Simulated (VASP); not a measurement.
Write the native input for VASP 6.6.1 that does the following.

- Task: single point
- Functional: PBEsol
- Potentials or basis: VASP PAW PBE potentials, release 64 (Fe, Ni)
- Cutoff: 520 eV
- k mesh: 20 × 20 × 14
- Occupations: gaussian, width 0.15 eV
- Spin: collinear spin, ferromagnetic start
- Starting moments: [2.97, 0.78] μB
- Dipole correction: no
- Further INCAR settings: ALGO = Normal; EDIFF = 1e-06; NBANDS = 20

The structure of FeNi lies in POSCAR:

```
FeNi
1.0
    2.6043893696      0.0000000000      0.0000000000
    0.0000000000      2.6043893696      0.0000000000
    0.0000000000      0.0000000000      3.3883177671
Fe Ni
1 1
Direct
    0.0000000000      0.0000000000      0.0000000000
    0.5000000000      0.5000000000      0.5000000000
```

This cell differs from its parent crystal: ratio of the length along z to the lengths across it x 0.92, volume and fractional coordinates fixed.

The input as run:

INCAR

```
SYSTEM = FeNi
ALGO     = Normal         ! electronic algorithm
EDIFF    = 1E-6           ! SCF threshold, eV
ENCUT    = 520            ! plane-wave cutoff, eV
GGA      = PS             ! functional
ISIF     = 2              ! what is computed and relaxed
ISMEAR   = 0              ! smearing method
ISPIN    = 2              ! spin polarisation
LASPH    = .True.         ! aspherical terms in the spheres
LCHARG   = .True.         ! write CHGCAR
LELF     = .True.         ! ELF
LMAXMIX  = 4              ! l up to which the mixer works
LORBIT   = 11             ! projections on sites
LREAL    = .False.        ! projectors in reciprocal space
LVHAR    = .True.       
LWAVE    = .False.        ! write WAVECAR
MAGMOM   = 2.97 0.78      ! initial moments
NBANDS   = 20             ! bands
NELM     = 150            ! most SCF steps
PREC     = Accurate       ! precision mode
SIGMA    = 0.15           ! smearing width, eV
```

KPOINTS

```
k-points
0
Gamma
  20 20 14
  0 0 0
```

Potentials or basis: VASP PAW PBE potentials, release 64 (Fe, Ni).

Launch:

```bash
$ cat potpaw_PBE.64/Fe/POTCAR potpaw_PBE.64/Ni/POTCAR > POTCAR
$ mpirun -np 1 vasp_std > vasp.out
```

Results of the run:

The pressure is -10.6 GPa and the net moment is 3.36 μB per cell. The site moments are Fe +2.68; Ni +0.68 μB and the valence electrons inside the program's atomic spheres are Fe 7.12; Ni 9.34.

Caveat: the stress differs along the axes, from -14 to -4 GPa; the PAW data sets were made with another functional, which shifts forces and pressure a little.

Wall time 7.9 min on 1 thread of Intel Xeon 8481C (shared host), peak memory 0.46 GiB.
